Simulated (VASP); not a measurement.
# Nb2SiO3 in VASP: a series of runs, part 2 of 2

VASP 6.6.1. Earlier steps stand in the parts before.

**3. Single point, PBE**

INCAR

```
PREC = Accurate
ENCUT = 520
EDIFF = 1E-6
ISMEAR = 0
SIGMA = 0.2
LREAL = F
LASPH = T
NELM = 80
ALGO = Normal
ISIF = 2
LWAVE = F
LCHARG = F
GGA = PE
NBANDS = 60
```

KPOINTS

```
Automatic mesh
0
Gamma
  4 4 4
```

POSCAR

```
Nb2SiO3
1.0
    0.6669559269      0.0002349212     -5.2717658918
    0.0011398464     -5.3277470016      0.0002755258
   -5.3676907555      0.0008666061      0.0021605893
Nb Si O
4 2 6
Direct
    0.2871930977      0.9205515373      0.6648819868
    0.1946954895      0.2904683790      0.2614436967
    0.7871952154      0.0793112736      0.6649944035
    0.6948239519      0.7096723972      0.2614025052
    0.4508603616      0.4511354663      0.7190348144
    0.9509265790      0.5488007256      0.7188825060
    0.1266552706      0.0974948438      0.9360985200
    0.4650038248      0.4572835878      0.0591288379
    0.6266165693      0.9024556939      0.9360825777
    0.9650141999      0.5427071012      0.0590203489
    0.4754979182      0.0056487060      0.3595285039
    0.9755175218      0.9944702883      0.3595012991
```

Potentials or basis: VASP PAW PBE potentials, release 64 (Nb_sv, Si, O).

Started as:

```
$ cat potpaw_PBE.64/Nb_sv/POTCAR potpaw_PBE.64/Si/POTCAR potpaw_PBE.64/O/POTCAR > POTCAR
$ mpirun -np 1 vasp_std > vasp.out
```

OUTCAR:

```text
PREC = Accurate
   ENCUT = 520
   EDIFF = 1E-6
   ISMEAR = 0
   LREAL = F
   LASPH = T
   NELM = 80
   ISIF = 2
   GGA = PE

 ion  position               nearest neighbor table
   1  0.287  0.921  0.665-   7 2.01  11 2.08   9 2.17  12 2.21   5 2.65   6 2.71   3 2.79   3 2.79
                             2 2.92   5 2.96
   2  0.195  0.290  0.261-   7 2.02  10 2.04  12 2.07   8 2.10  11 2.15   5 2.79   1 2.92
   3  0.787  0.079  0.665-   9 2.01  12 2.08   7 2.17  11 2.21   6 2.65   5 2.71   1 2.79   1 2.79
                             4 2.92   6 2.96
   4  0.695  0.710  0.261-   9 2.02   8 2.04  11 2.07  10 2.10  12 2.15   6 2.79   3 2.92
   5  0.451  0.451  0.719-   8 1.82   1 2.65   6 2.71   6 2.71   3 2.71   2 2.79   1 2.96
   6  0.951  0.549  0.719-  10 1.82   3 2.65   5 2.71   1 2.71   5 2.71   4 2.79   3 2.96
   7  0.127  0.097  0.936-   1 2.01   2 2.02   3 2.17
   8  0.465  0.457  0.059-   5 1.82   4 2.04   2 2.10
   9  0.627  0.902  0.936-   3 2.01   4 2.02   1 2.17
  10  0.965  0.543  0.059-   6 1.82   2 2.04   4 2.10
  11  0.475  0.006  0.360-   4 2.07   1 2.08   2 2.15   3 2.21
  12  0.976  0.994  0.360-   2 2.07   3 2.08   4 2.15   1 2.21

  LATTYP: Found a triclinic cell.
 ALAT       =     7.0615613844
 B/A-ratio  =     0.7524948082
 C/A-ratio  =     0.7544715454
 COS(alpha) =     0.0000686628
 COS(beta)  =     0.0003370000
 COS(gamma) =     0.6567844007

  Lattice vectors:

 A1 = (   4.7007348286,  -0.0011015273,   5.2696053025)
 A2 = (  -0.6669559269,  -0.0002349212,   5.2717658918)
 A3 = (   0.0011398464,  -5.3277470016,   0.0002755258)

Analysis of symmetry for initial positions (statically):
=====================================================================
 Subroutine PRICEL returns:
 Original cell was already a primitive cell.

 Routine SETGRP: Setting up the symmetry group for a
 triclinic supercell.

 Subroutine GETGRP returns: Found  1 space group operations
 (whereof  1 operations were pure point group operations)
 out of a pool of  2 trial point group operations.

The static configuration has the point symmetry C_1 .

Analysis of symmetry for dynamics (positions and initial velocities):
=====================================================================
 Subroutine PRICEL returns:
 Original cell was already a primitive cell.

 Routine SETGRP: Setting up the symmetry group for a
 triclinic supercell.

 Subroutine GETGRP returns: Found  1 space group operations
 (whereof  1 operations were pure point group operations)
 out of a pool of  2 trial point group operations.

The dynamic configuration has the point symmetry C_1 .

 Subroutine INISYM returns: Found  1 space group operations
 (whereof  1 operations are pure point group operations),
 and found     1 'primitive' translations

----------------------------------------------------------------------------------------

                                     Primitive cell

  volume of cell :     150.7527

  direct lattice vectors                    reciprocal lattice vectors
     0.666955927  0.000234921 -5.271765892    -0.000076359 -0.000009827 -0.189699420
     0.001139846 -5.327747002  0.000275526    -0.000030308 -0.187696608 -0.000012199
    -5.367690755  0.000866606  0.002160589    -0.186309348 -0.000041079 -0.023570875

  length of vectors
     5.313788280  5.327747131  5.367691260     0.189699435  0.187696610  0.187794464

[... 86 lines left out ...]
   dimension x,y,z NGXF=    80 NGYF=   80 NGZF=   80
   ions per type =               4   2   6
   NGX,Y,Z   is equivalent  to a cutoff of  12.51, 12.48, 12.39 a.u.
   NGXF,Y,Z  is equivalent  to a cutoff of  25.03, 24.96, 24.78 a.u.
 SYSTEM =  unknown system
   PREC   = accura    normal or accurate (medium, high low for compatibility)
   ISTART =      0    job   : 0-new  1-cont  2-samecut
   ICHARG =      2    charge: 1-file 2-atom 10-const
   ISPIN  =      1    spin polarized calculation?
   LNONCOLLINEAR =      F non collinear calculations
   LSORBIT =      F    spin-orbit coupling
   LASPH  =      T    aspherical Exc in radial PAW
   ENCUT  =  520.0 eV  38.22 Ry    6.18 a.u.   9.88  9.91  9.98*2*pi/ulx,y,z
   NELM   =     80;   NELMIN=  2; NELMDL= -5     # of ELM steps
   EDIFF  = 0.1E-05   stopping-criterion for ELM
   LREAL  =      F    real-space projection
   EDIFFG = 0.1E-04   stopping-criterion for IOM
   NSW    =      0    number of steps for IOM
   IBRION =     -1    ionic relax: 0-MD 1-quasi-New 2-CG
   NFREE  =      0    steps in history (QN), initial steepest desc. (CG)
   ISIF   =      2    stress and relaxation
   ISYM   =      2    0-nonsym 1-usesym 2-fastsym
   POTIM  = 0.5000    time-step for ionic-motion
   TEBEG  =    0.0;   TEEND  =   0.0 temperature during run
   PSTRESS=    0.0 pullay stress
   NELECT =      96.0000    total number of electrons
   NUPDOWN=      -1.0000    fix difference up-down
   EMIN   =  10.00;   EMAX   =-10.00  energy-range for DOS
   EFERMI =   0.00;   METHOD = LEGACY
   ISMEAR =     0;   SIGMA  =   0.20  broadening in eV -4-tet -1-fermi 0-gaus
   EFERMI_NEDOS =   21; number of points for ismear=-14 and -15
   IALGO  =     38    algorithm
   IMIX   =      4    mixing-type and parameters
     AMIX     =   0.40;   BMIX     =  1.00
     AMIX_MAG =   1.60;   BMIX_MAG =  1.00
  volume/ion in A,a.u.               =      12.56        84.78
  Fermi-wavevector in a.u.,A,eV,Ry     =   1.408457  2.661598 26.990568  1.983751
  Thomas-Fermi vector in A             =   2.530613
   LORBIT       =      0    0 simple, 1 ext, 2 COOP (PROOUT), +10 PAW based schemes
   GGA     = PE    functional components
   LHFCALC =     F    Hartree Fock is set to
   AEXX    =    0.0000 exact exchange contribution
   IVDW    =     0    specifies the selected vdW correction
   LEPSILON=     F    determine dielectric tensor
   LRPA    =     F    only Hartree local field effects (RPA)
 non-spin polarized calculation
 Gauss-broadening in eV      SIGMA  =   0.20
  energy-cutoff  :      520.00
  volume of cell :      150.75
 maximum number of plane-waves:      4077
   NGX = 19   NGY = 19   NGZ = 19

 number of electron      96.0000004 magnetization

 Free energy of the ion-electron system (eV)
  ---------------------------------------------------
  ext. energy  EPLUGINS =         0.00000000
  ---------------------------------------------------
  free energy    TOTEN  =      -101.87855490 eV

  energy without entropy =     -101.79996731  energy(sigma->0) =     -101.83926111

 E-fermi :   9.2313     XC(G=0): -11.5981

 val. band max:        9.2000368280   @ k =   0.0000   0.5000   0.2500
 cond. band min:       9.2700262933   @ k =  -0.0000  -0.2500   0.2500
 fundamental gap:      0.0699894653
 Fermi energy:         9.2312688037

 k-point     1 :       0.0000    0.0000    0.0000
  band No.  band energies     occupation
      1     -47.3215      2.00000
      2     -47.3069      2.00000
      3     -46.5447      2.00000
      4     -46.3965      2.00000
      5     -23.7079      2.00000
      6     -23.5912      2.00000
[... 1501 lines left out ...]
     59      12.4309      0.00000
     60      12.7455      0.00000

 [... further k-points ...]

------------------------ aborting loop because EDIFF is reached ----------------------------------------

  FORCE on cell =-STRESS in cart. coord.  units (eV):
  Direction    XX          YY          ZZ          XY          YZ          ZX
  --------------------------------------------------------------------------------------
  -------------------------------------------------------------------------------------
  Total       -0.1822220     -0.3160271     -0.2256413      0.0121947      0.0103216     -0.0040082
  in kB       -1.9366287     -3.3586899     -2.3980825      0.1296036      0.1096964     -0.0425985
  external PRESSURE =      -2.5644671 kB  Pullay stress =       0.0000000 kB

 VOLUME and BASIS-vectors are now :
 -----------------------------------------------------------------------------
  energy-cutoff  :      520.00
  volume of cell :      150.75
      direct lattice vectors                 reciprocal lattice vectors
     0.666955927  0.000234921 -5.271765892    -0.000076359 -0.000009827 -0.189699420
     0.001139846 -5.327747002  0.000275526    -0.000030308 -0.187696608 -0.000012199
    -5.367690755  0.000866606  0.002160589    -0.186309348 -0.000041079 -0.023570875

 POSITION                                       TOTAL-FORCE (eV/Angst)
 -----------------------------------------------------------------------------------
     -3.37629     -4.90382     -1.51232        -0.017599      0.005411      0.004475
     -1.27316     -1.54727     -1.02574         0.017499      0.011410      0.000919
     -3.04437     -0.42179     -4.14845        -0.016687     -0.005304      0.004913
     -0.93890     -3.78057     -3.66219         0.016997     -0.011703      0.001822
     -3.55834     -2.40281     -2.37515         0.025624      0.002514     -0.002082
     -3.22389     -2.92303     -5.01136         0.025120     -0.002489     -0.001308
     -4.94010     -0.51859     -0.66565         0.010647      0.001601     -0.003596
     -0.00673     -2.43613     -2.45114        -0.030159     -0.008849      0.000963
     -4.60565     -4.80710     -3.30110         0.010045     -0.001139     -0.004764
      0.32744     -2.89113     -5.08705        -0.030545      0.007865      0.000534
     -1.61270     -0.02967     -2.50594        -0.005079     -0.000557     -0.001385
     -1.27793     -5.29775     -5.14165        -0.005863      0.001239     -0.000493
 -----------------------------------------------------------------------------------
    total drift:                                0.000492      0.000919     -0.001053

  FREE ENERGIE OF THE ION-ELECTRON SYSTEM (eV)
  ---------------------------------------------------
  free  energy   TOTEN  =      -101.8785549014 eV

  energy  without entropy=     -101.7999673147  energy(sigma->0) =     -101.83926111
```

Run time: 4 min. Hardware: 1 thread of Intel Xeon 6975P-C (Granite Rapids), shared host; peak memory 0.38 GiB.

What came out:

- Free energy: -101.8786 eV
- Pressure: -0.3 GPa
- Largest force: 0.032 eV/Å
- Band gap on the k mesh: zero (bands 48 and 49 overlap by 0.36 eV)

Forces on the atoms (eV/Å):
```
Nb  -0.018  0.005  0.004
Nb   0.017  0.011  0.001
Nb  -0.017 -0.005  0.005
Nb   0.017 -0.012  0.002
Si   0.026  0.003 -0.002
Si   0.025 -0.002 -0.001
O    0.011  0.002 -0.004
O   -0.030 -0.009  0.001
O    0.010 -0.001 -0.005
O   -0.031  0.008  0.001
O   -0.005 -0.001 -0.001
O   -0.006  0.001  0.000
```

Stress tensor (GPa, compression positive):
```
-0.19  0.01  0.00
 0.01 -0.34  0.01
 0.00  0.01 -0.24
```

The gap in the log of VASP goes by the Fermi energy; the results here count the filled bands.